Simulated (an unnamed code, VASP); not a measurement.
# InSe in VASP and in the unnamed code

```
In Se
1.0
     4.04173    0.00000    0.00000
    -2.02087    3.50024    0.00000
     0.00000    0.00000   17.42844
In Se
4 4
Direct
  0.33333 0.66667 0.33030
  0.66667 0.33333 0.83030
  0.66667 0.33333 0.66970
  0.33333 0.66667 0.16970
  0.33333 0.66667 0.59732
  0.66667 0.33333 0.09732
  0.66667 0.33333 0.40268
  0.33333 0.66667 0.90268
```

Alike in both runs: task single point; functional LDA; k mesh 6 × 6 × 1; occupations gaussian, width 0.1 eV; no spin polarisation.

|  | VASP | unnamed code |
| --- | --- | --- |
| version | VASP 6.6.1 | unnamed code |
| potentials or method | VASP PAW LDA potentials, release 64 (In_d, Se), cutoff 520 eV | scalar-relativistic, plane waves, PAW |
| valence electrons in the cell | 76 | 116 |

VASP gave:

| Item | Value |
| --- | --- |
| gap on the k mesh at the Fermi level (eV) | 0.31 |
| least direct gap on the mesh (eV) | 0.31 |
| pressure (GPa) | -2.2 |
| rms of the force components (eV/Å) | 0.060 |

**Question.** Estimate the unnamed code's values.

**Answer.** gap on the k mesh at the Fermi level (eV): 0.30; least direct gap on the mesh (eV): 0.30; pressure (GPa): -2.3; rms of the force components (eV/Å): 0.069.

LDA's correlation is that of Perdew and Zunger in VASP and of Perdew and Wang (1992) in the unnamed code. Atom by atom the forces differ by 0.013 eV/Å (rms over components). VASP's potentials hold 76 valence electrons a cell and the unnamed code's 116, so a difference there can come from the potentials and not from the codes.

Cost of the runs:

|  | VASP | unnamed code |
| --- | --- | --- |
| wall time | not given | 2.1 s |
| run on | 1 core | 4 threads |
| processor | AMD EPYC 7R13 | Intel Xeon 6975P-C (Granite Rapids) |
| launch command | `mpirun -np 1 vasp_std > vasp.out` | `dft run input.yaml --threads 4 --pin off --max-ram 10240MiB --backend cpu --events-out ev --progress --plain --runs-dir out` |

Each time is that of a single run on a host shared with other jobs, which can slow it. A run may also have computed things that aren't shown. The unnamed code was a development build.
